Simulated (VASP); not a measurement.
# Ir: single point with PBE

Crystal: Ir.

```
CELL_PARAMETERS angstrom
0.00000 1.91560 1.91560
1.91560 0.00000 1.91560
1.91560 1.91560 0.00000
ATOMIC_POSITIONS crystal
Ir 0.00000 0.00000 0.00000
```

| Property | Result |
| --- | --- |
| Program | VASP 6.6.1 |
| Task | single point |
| Functional | PBE |
| Potentials or basis | VASP PAW PBE potentials, release 64 (Ir) |
| Cutoff | 500 eV |
| k mesh | 12 × 12 × 12 |
| Occupations | methfessel-paxton, width 0.1 eV |
| Spin | no spin polarisation |

The pressure is 11.7 GPa and the band gap on the k mesh is zero (an odd number of electrons rules out a gap without spin polarisation).

Levels at points of the mesh, in eV from the Fermi level:
```tsv
k point	band 1	band 2	band 3	band 4	band 5	band 6	band 7	band 8	band 9
(0.00, 0.00, 0.00)	-11.24	-3.98	-3.98	-3.98	-1.27	-1.27	14.26	19.88	19.88
(0.50, 0.00, 0.00)	-8.22	-4.09	-4.09	-0.83	0.85	0.85	7.27	13.80	19.79
(0.50, 0.50, 0.00)	-8.05	-7.47	0.82	1.44	1.44	1.64	10.54	11.68	11.68
```

Run time: 8.5 s on 1 thread of Intel Xeon 8481C, on a shared host, peak memory 0.13 GiB.

Caveat: the cell stands under pressure; spin-orbit coupling is left out, which moves the levels of the heavy elements.
